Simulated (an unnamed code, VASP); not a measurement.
## TaN in VASP and in the unnamed code

```
Ta N
1.0
     2.86170    0.00000    0.00000
    -1.43085    2.47830    0.00000
     0.00000    0.00000    2.89777
Ta N
1 1
Direct
  0.33333 0.66667 0.50000
  0.00000 0.00000 0.00000
```

Alike in both runs: task single point; functional PBE; k mesh 18 × 18 × 16; occupations gaussian, width 0.15 eV; no spin polarisation.

|  | VASP | unnamed code |
| --- | --- | --- |
| version | VASP 6.6.1 | unnamed code |
| potentials or method | VASP PAW PBE potentials, release 64 (Ta_pv, N) | scalar-relativistic, plane waves, PAW |
| plane-wave cutoff (eV) | 520 | 520 |
| valence electrons in the cell | 16 | 18 |

The unnamed code gave:

| Property | Result |
| --- | --- |
| gap on the k mesh at the Fermi level (eV) | none |
| pressure (GPa) | 22.8 |
| traceless stress, the component that is largest in VASP (GPa) | -12.45 |

Which values does VASP return?

gap on the k mesh at the Fermi level (eV): none; pressure (GPa): 23.7; traceless stress, the component that is largest in VASP (GPa): -12.31.

A gap of «none» marks a metal or a gap that the smearing closes. VASP's potentials hold 16 valence electrons a cell and the unnamed code's 18, so a difference there can come from the potentials and not from the codes.

Spin-orbit coupling is off throughout.

Cost of the runs:

- unnamed code: 9.9 s of wall time on 1 thread of an Arm Neoverse V1, started by `dft run input.yaml --threads 1 --pin off --max-ram 2048MiB --backend cpu --events-out ev --progress --plain --runs-dir out`.

Each run was timed once on a shared host, so it is rough. A run may also have computed things that aren't shown. The unnamed code was a development build.
